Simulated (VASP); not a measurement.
# AlN (Imm2) in VASP: a series of runs, part 2 of 2

VASP 6.6.1.

### Step 3. Single point, LDA

INCAR

```
SYSTEM = AlN
  PREC = Accurate
  ENCUT = 600
  EDIFF = 1E-6
  ISMEAR = 0
  SIGMA = 0.1
  LREAL = .FALSE.
  LASPH = .TRUE.
  NELM = 120
  ALGO = Normal
  ISIF = 2
  LWAVE = .FALSE.
  LCHARG = .FALSE.
  NBANDS = 16
  GGA_COMPAT = .FALSE.
```

KPOINTS

```
regular mesh
0
G
  6 4 6
  0 0 0
```

POSCAR

```
AlN
1.0
    3.0657519050      0.0000000000      0.0000000000
    0.0000000000      4.3356279229      0.0000000000
    0.0000000000      0.0000000000      3.0761220749
Al N
2 2
Direct
    0.0000000000      0.0000000000      0.0000000000
    0.5000000000      0.5000000000      0.5000000000
    0.0000000000      0.2500000000      0.5000000000
    0.5000000000      0.7500000000      0.0000000000
```

Potentials or basis: VASP PAW LDA potentials, release 64 (Al, N).

Command:

```
> cat potpaw_LDA.64/Al/POTCAR potpaw_LDA.64/N/POTCAR > POTCAR
> mpirun -np 1 vasp_std > vasp.out
```

OUTCAR:

```text
SYSTEM = AlN
   PREC = Accurate
   ENCUT = 600
   EDIFF = 1E-6
   ISMEAR = 0
   LREAL = .FALSE.
   LASPH = .TRUE.
   NELM = 120
   ISIF = 2

 ion  position               nearest neighbor table
   1  0.000  0.000  0.000-   4 1.88   4 1.88   3 1.88   3 1.88   2 3.07   2 3.07   2 3.07   2 3.07
                             2 3.07   2 3.07   2 3.07   2 3.07
   2  0.500  0.500  0.500-   3 1.88   3 1.88   4 1.88   4 1.88   1 3.07   1 3.07   1 3.07   1 3.07
                             1 3.07   1 3.07   1 3.07   1 3.07
   3  0.000  0.250  0.500-   2 1.88   2 1.88   1 1.88   1 1.88
   4  0.500  0.750  0.000-   1 1.88   1 1.88   2 1.88   2 1.88

[... 679 lines left out ...]
  -------------------------------------------------------------------------------------
  Total        0.3902051      0.2307039     -0.0189536      0.0000000      0.0000000      0.0000000
  in kB       15.2901235      9.0400954     -0.7426950      0.0000000      0.0000000      0.0000000
  external PRESSURE =       7.8625079 kB  Pullay stress =       0.0000000 kB

 VOLUME and BASIS-vectors are now :
 -----------------------------------------------------------------------------
  energy-cutoff  :      600.00
  volume of cell :       40.89
      direct lattice vectors                 reciprocal lattice vectors
     3.065751905  0.000000000  0.000000000     0.326184255  0.000000000  0.000000000
     0.000000000  4.335627923  0.000000000     0.000000000  0.230647098  0.000000000
     0.000000000  0.000000000  3.076122075     0.000000000  0.000000000  0.325084628

 POSITION                                       TOTAL-FORCE (eV/Angst)
 -----------------------------------------------------------------------------------
      0.00000      0.00000      0.00000         0.000000      0.032956     -0.000000
      1.53288      2.16781      1.53806         0.000000      0.032956      0.000000
      0.00000      1.08391      1.53806         0.000000     -0.032956     -0.000000
      1.53288      3.25172      0.00000        -0.000000     -0.032956      0.000000
 -----------------------------------------------------------------------------------
    total drift:                                0.000000      0.000036     -0.000000

  FREE ENERGIE OF THE ION-ELECTRON SYSTEM (eV)
  ---------------------------------------------------
  free  energy   TOTEN  =       -32.7501755048 eV

  energy  without entropy=      -32.7501755048  energy(sigma->0) =      -32.75017550
```

OSZICAR:

```text
N       E                     dE             d eps       ncg     rms          rms(c)
DAV:   1     0.413700856165E+02    0.41370E+02   -0.77485E+03  1552   0.982E+02
DAV:   2    -0.345657512034E+02   -0.75936E+02   -0.69791E+02  2224   0.188E+02
DAV:   3    -0.378731153603E+02   -0.33074E+01   -0.32979E+01  1864   0.392E+01
DAV:   4    -0.378905126505E+02   -0.17397E-01   -0.17396E-01  1856   0.344E+00
DAV:   5    -0.378906887270E+02   -0.17608E-03   -0.17607E-03  1816   0.333E-01    0.124E+01
DAV:   6    -0.328641923516E+02    0.50265E+01   -0.11538E+01  1664   0.242E+01    0.437E+00
DAV:   7    -0.328121038185E+02    0.52089E-01   -0.52571E-01  1648   0.485E+00    0.281E+00
DAV:   8    -0.327529598338E+02    0.59144E-01   -0.73438E-02  1616   0.225E+00    0.350E-01
DAV:   9    -0.327500840399E+02    0.28758E-02   -0.59981E-03  1880   0.561E-01    0.220E-01
DAV:  10    -0.327502266864E+02   -0.14265E-03   -0.61654E-04  1624   0.162E-01    0.110E-01
DAV:  11    -0.327501759556E+02    0.50731E-04   -0.88872E-05  1768   0.706E-02    0.190E-02
DAV:  12    -0.327501755048E+02    0.45082E-06   -0.12126E-06  1424   0.907E-03
   1 F= -.32750176E+02 E0= -.32750176E+02  d E =-.193514E-13
```

Wall time 31 s (1 thread of Intel Xeon (Emerald Rapids), shared host); peak memory 0.15 GiB.

What came out:

- Free energy: -32.7502 eV
- Pressure: 0.8 GPa
- Largest force: 0.033 eV/Å
- Band gap on the k mesh: 3.22 eV

Forces in eV/Å, atoms in the order of the input:
```
Al   0.000  0.033  0.000
Al   0.000  0.033  0.000
N    0.000 -0.033  0.000
N    0.000 -0.033  0.000
```

Stress tensor (GPa, compression positive):
```
 1.53  0.00  0.00
 0.00  0.90  0.00
 0.00  0.00 -0.07
```

Levels at points of the mesh, in eV from the valence-band top:
```tsv
k point	band 6	band 7	band 8	band 9	band 10	band 11
(0.00, 0.00, 0.00)	-0.02	0.00	0.00	3.22	4.40	8.50
(0.50, 0.00, 0.00)	-2.54	-0.56	-0.56	7.77	7.77	9.26
(0.00, 0.50, 0.00)	-1.03	-1.00	-1.00	5.99	5.99	10.18
(0.50, 0.50, 0.00)	-0.51	-0.49	-0.49	7.42	7.42	9.89
(0.00, 0.00, 0.50)	-2.55	-0.54	-0.54	7.79	7.79	9.31
(0.50, 0.00, 0.50)	-1.82	-1.82	-1.82	3.23	3.23	8.52
(0.00, 0.50, 0.50)	-0.49	-0.48	-0.48	7.45	7.45	9.89
(0.50, 0.50, 0.50)	-3.55	-2.78	-2.78	6.00	6.00	11.35
```

A k mesh can miss the band edges.

### Step 4. Single point, LDA

INCAR

```
PREC = Accurate ; ENCUT = 600
EDIFF = 1E-6 ; ISMEAR = 0
SIGMA = 0.02 ; LREAL = False
LASPH = True ; NELM = 120
ALGO = Normal ; ISIF = 2
LWAVE = False ; LCHARG = False
GGA = CA ; NBANDS = 16
GGA_COMPAT = False
```

KPOINTS

```
Automatic mesh
0
Gamma
  8 6 8
```

POSCAR is that of step 3.

Command:

```
> cat potpaw_LDA.64/Al/POTCAR potpaw_LDA.64/N/POTCAR > POTCAR
> mpirun -np 1 vasp_std > vasp.out
```

Wall time 86 s (1 thread of Intel Xeon 8481C, shared host); peak memory 0.18 GiB.

The run converged. Its results:

```yaml
Free_energy: -32.7514 eV
Pressure: 0.8 GPa
Largest_force: 0.033 eV/Å
Band_gap_on_the_k_mesh: 3.22 eV
```

Forces in eV/Å, atoms in the order of the input:
```
Al   0.000  0.033  0.000
Al   0.000  0.033  0.000
N    0.000 -0.033  0.000
N    0.000 -0.033  0.000
```

Stress tensor (GPa, compression positive):
```
 1.52  0.00  0.00
 0.00  0.93  0.00
 0.00  0.00 -0.09
```

Levels at points of the mesh, in eV from the valence-band top:
| k point | band 4 | band 5 | band 6 | band 7 | band 8 | band 9 | band 10 | band 11 | band 12 | band 13 |
| --- | --- | --- | --- | --- | --- | --- | --- | --- | --- | --- |
| (0.00, 0.00, 0.00) | -1.85 | -1.81 | -0.02 | 0.00 | 0.00 | 3.22 | 4.40 | 8.50 | 12.47 | 12.51 |
| (0.50, 0.00, 0.00) | -4.44 | -2.54 | -2.54 | -0.56 | -0.56 | 7.77 | 7.77 | 9.26 | 9.26 | 11.69 |
| (0.00, 0.50, 0.00) | -2.90 | -1.03 | -1.03 | -1.00 | -1.00 | 5.99 | 5.99 | 10.18 | 10.18 | 11.55 |
| (0.50, 0.50, 0.00) | -5.99 | -0.51 | -0.51 | -0.49 | -0.49 | 7.42 | 7.42 | 9.89 | 9.89 | 11.02 |
| (0.00, 0.00, 0.50) | -4.44 | -2.55 | -2.55 | -0.54 | -0.54 | 7.79 | 7.79 | 9.31 | 9.31 | 11.67 |
| (0.50, 0.00, 0.50) | -5.03 | -1.82 | -1.82 | -1.82 | -1.82 | 3.23 | 3.23 | 8.52 | 8.52 | 13.99 |
| (0.00, 0.50, 0.50) | -6.00 | -0.49 | -0.49 | -0.48 | -0.48 | 7.45 | 7.45 | 9.89 | 9.89 | 11.09 |
| (0.50, 0.50, 0.50) | -3.85 | -3.55 | -3.55 | -2.78 | -2.78 | 6.01 | 6.01 | 11.35 | 11.35 | 12.03 |

### Step 5. The runs side by side

```tsv
cell	k mesh	smearing	gap on the mesh (eV)	pressure (GPa)	largest force (eV/Å)
a = 3.066, b = 4.336, c = 3.073 Å, 4 atoms, atomic positions A	8 × 6 × 8	gaussian 0.02 eV	3.22	1.0	-
a = 3.066, b = 4.336, c = 3.076 Å, 4 atoms, atomic positions B	6 × 4 × 6	gaussian 0.1 eV	3.22	0.8	0.03
a = 3.066, b = 4.336, c = 3.076 Å, 4 atoms, atomic positions B	8 × 6 × 8	gaussian 0.02 eV	3.22	0.8	0.03
```

Alike in all rows: task single point; level LDA; potentials or basis VASP PAW LDA potentials, release 64 (Al, N); no spin polarisation; cutoff (eV) 600.

Absolute energies hang on the potentials; compare differences alone.
